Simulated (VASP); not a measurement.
A run of VASP 6.6.1:

INCAR

```
SYSTEM = Al3Ag
  PREC = Accurate
  ENCUT = 500
  EDIFF = 1E-6
  ISMEAR = 1
  SIGMA = 0.1
  LREAL = .False.
  LASPH = .True.
  NELM = 120
  ALGO = Normal
  ISIF = 2
  LWAVE = .False.
  LCHARG = .False.
  GGA = CA
  NBANDS = 18
  GGA_COMPAT = .False.
```

File KPOINTS:

```
Automatic mesh
0
Gamma
  5 5 5
  0 0 0
```

The input POSCAR:

```
Al3Ag
1.0
    4.0815130000      0.0000000000      0.0000000000
    0.0000000000      4.0815130000      0.0000000000
    0.0000000000      0.0000000000      4.0815130000
Al Ag
3 1
Direct
    0.0005081010      0.5000000000      0.5000000000
    0.5005750742      0.0000000000      0.5000000000
    0.5000000000      0.5000000000      0.0000000000
    0.0001121241      0.0000000000      0.0000000000
```

Potentials or basis: VASP PAW LDA potentials, release 64 (Al, Ag).

Run with:

```console
$ cat potpaw_LDA.64/Al/POTCAR potpaw_LDA.64/Ag/POTCAR > POTCAR
$ mpirun -np 1 vasp_std > vasp.out
```

Hardware: 1 thread of Intel(R) Xeon(R) Processor (Emerald Rapids), with other jobs on the host.

Question: How long does it take, and how much memory?

Answer: Wall time 27 s on 1 thread of Intel(R) Xeon(R) Processor (Emerald Rapids), on a shared host, peak memory 0.16 GiB. Counts: scf iterations 13, k points 27.
